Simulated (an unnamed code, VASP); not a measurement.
**Two plane-wave programs on HAu6C**

```xyz
48
Lattice="8.6550 0.0000 0.0000 4.3275 7.4954 0.0000 0.0000 0.0000 23.5668" Properties=species:S:1:pos:R:3 pbc="T T T"
Au    0.0000    0.0000    2.5000
Au    2.8850    0.0000    2.5000
Au    5.7700    0.0000    2.5000
Au    1.4425    2.4985    2.5000
Au    4.3275    2.4985    2.5000
Au    7.2125    2.4985    2.5000
Au    2.8850    4.9970    2.5000
Au    5.7700    4.9970    2.5000
Au    8.6550    4.9970    2.5000
Au    1.4425    0.8328    4.8556
Au    4.3275    0.8328    4.8556
Au    7.2125    0.8328    4.8556
Au    2.8850    3.3313    4.8556
Au    5.7700    3.3313    4.8556
Au    8.6550    3.3313    4.8556
Au    4.3275    5.8298    4.8556
Au    7.2125    5.8298    4.8556
Au   10.0975    5.8298    4.8556
Au    8.6530    1.6720    7.2164
Au    2.8878    1.6723    7.2167
Au    5.7702    1.6705    7.2203
Au   10.0983    4.1709    7.2138
Au    4.3258    4.1694    7.2176
Au    7.2155    4.1691    7.2167
Au   11.5364    6.6648    7.2178
Au    5.7703    6.6681    7.2234
Au    8.6599    6.6649    7.2170
Au   -0.0163    0.0134    9.6089
Au    2.9037    0.0122    9.6076
Au    5.7712    0.0116    9.6492
Au    1.4428    2.5115    9.6165
Au    4.3341    2.5154    9.6470
Au    7.2070    2.5154    9.6463
Au    2.8826    5.0021    9.6470
Au    5.7718    5.0069    9.6203
Au    8.6605    5.0017    9.6453
C     8.7560    0.3117   12.7486
C     1.0835    1.3075   12.7538
C     2.4353    0.9539   12.7534
C     7.1332    7.1002   12.7550
C     6.1509    6.1043   12.7704
C     4.7993    6.4581   12.7643
H     7.7016    0.5870   12.7349
H     9.4485    2.3583   12.7420
H     3.2017    1.7287   12.7358
H     8.1878    6.8253   12.7446
H     6.4411    5.0537   12.7728
H     4.0325    5.6835   12.7543
```

Alike in both runs: task single point; functional PBE; dispersion D3(BJ); k mesh 1 × 1 × 1; occupations methfessel-paxton of order 1, width 0.1 eV; no spin polarisation.

```csv
,VASP,unnamed code
version,VASP 6.6.1,unnamed code
potentials or method,"VASP PAW PBE potentials, release 64 (Au, C, H)","scalar-relativistic, plane waves, PAW"
plane-wave cutoff (eV),520,420
valence electrons in the cell,426,714
```

```tsv
	VASP	unnamed code	unnamed code less VASP
rms of the force components (eV/Å)	0.139	0.135	-0.0034
```

Atom by atom the forces differ by 0.008 eV/Å (rms over components). VASP's potentials hold 426 valence electrons a cell and the unnamed code's 714, so a difference there can come from the potentials and not from the codes.

The k mesh is coarse, so the values compare programs but aren't converged. Neither program's run includes spin-orbit coupling.

How long it took:

- unnamed code: 21 s of wall time on 8 threads of an Arm Neoverse V1, started by `dft run input.yaml --threads 8 --pin off --max-ram 15360MiB --backend cpu --events-out ev --progress --plain --runs-dir out`.

Each run was timed once on a host shared with other jobs, which can slow it. A run may also have computed things that aren't shown. The unnamed code was a development build.
